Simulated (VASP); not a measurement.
Here is a VASP 6.6.1 calculation.

Contents of INCAR:

```
SYSTEM = TiPt3
PREC = Accurate ; ENCUT = 500
EDIFF = 1E-6 ; ISMEAR = 0
SIGMA = 0.1 ; LREAL = .FALSE.
LASPH = .TRUE. ; NELM = 120
ALGO = Normal ; ISIF = 2
LWAVE = .FALSE. ; LCHARG = .FALSE.
GGA = PE ; NBANDS = 29
GGA_COMPAT = .FALSE.
```

KPOINTS

```
regular mesh
0
G
  14 14 14
  0 0 0
```

POSCAR

```
TiPt3
1.0
    3.8889615214      0.0000000000      0.0000000000
    0.0000000000      3.9692612333      0.0000000000
    0.0000000000      0.0000000000      3.9692612333
Ti Pt
1 3
Direct
    0.0000000000      0.0000000000      0.0000000000
    0.0000000000      0.5000000000      0.5000000000
    0.5000000000      0.0000000000      0.5000000000
    0.5000000000      0.5000000000      0.0000000000
```

Potentials or basis: VASP PAW PBE potentials, release 64 (Ti_sv, Pt).

Run with:

```bash
$ cat potpaw_PBE.64/Ti_sv/POTCAR potpaw_PBE.64/Pt/POTCAR > POTCAR
$ mpirun -np 1 vasp_std > vasp.out
```

Question: Predict the band gap on the k mesh.

Answer: Zero (bands 21 and 22 overlap by 1.78 eV).

Question: Predict the pressure.

Answer: 0.8 GPa.

Stress tensor (GPa, compression positive):
```
 2.96  0.00  0.00
 0.00 -0.34  0.00
 0.00  0.00 -0.34
```

Caveat: the cell differs from its parent crystal (uniaxial strain along a: -1.5 %, then relaxed in part); spin-orbit coupling is left out, which moves the levels of the heavy elements.

The PBE single point behind this (4 atoms in its input) took 8.3 min of wall time on one MPI rank of virtual AMD Turin. The host was shared with other jobs, which can slow a run.
